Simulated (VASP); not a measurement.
A run of VASP 6.6.1:

INCAR

```
PREC     = Accurate       # precision mode
ENCUT    = 500            # plane-wave cutoff, eV
EDIFF    = 1E-6           # SCF threshold, eV
ISMEAR   = -1             # smearing method
SIGMA    = 0.1            # smearing width, eV
LREAL    = False          # projectors in reciprocal space
LASPH    = True           # aspherical terms in the spheres
NELM     = 120            # most SCF steps
ALGO     = Normal         # electronic algorithm
ISIF     = 2              # what is computed and relaxed
LWAVE    = False          # write WAVECAR
LCHARG   = True           # write CHGCAR
GGA      = PE             # functional
LELF     = True           # ELF
LVHAR    = True         
NBANDS   = 45             # bands
GGA_COMPAT= False
```

File KPOINTS:

```
regular mesh
0
Gamma
  5 5 5
```

File POSCAR:

```
Na2SnCl6
1.0
    0.0000000000      4.8386960000      4.8386960000
    4.8386960000      0.0000000000      4.8386960000
    4.8386960000      4.8386960000      0.0000000000
Sn Na Cl
1 2 6
Direct
    0.0000000000      0.0000000000      0.0000000000
    0.2500000000      0.2500000000      0.2500000000
    0.7500000000      0.7500000000      0.7500000000
    0.7550000000      0.2450000000      0.2450000000
    0.2450000000      0.7550000000      0.2450000000
    0.2450000000      0.7550000000      0.7550000000
    0.7550000000      0.2450000000      0.7550000000
    0.2450000000      0.2450000000      0.7550000000
    0.7550000000      0.7550000000      0.2450000000
```

Potentials or basis: VASP PAW PBE potentials, release 64 (Sn_d, Na_pv, Cl).

Command:

```console
$ cat potpaw_PBE.64/Sn_d/POTCAR potpaw_PBE.64/Na_pv/POTCAR potpaw_PBE.64/Cl/POTCAR > POTCAR
$ mpirun -np 1 vasp_std > vasp.out
```

Hardware: 1 thread of Intel Xeon 8481C, with other jobs on the host.

**Question.** How long does it take, and how much memory?

**Answer.** It took 2.4 min on 1 thread of Intel Xeon 8481C, with other jobs on the host, peak memory 0.38 GiB. Counts: scf iterations 14, k points 10.
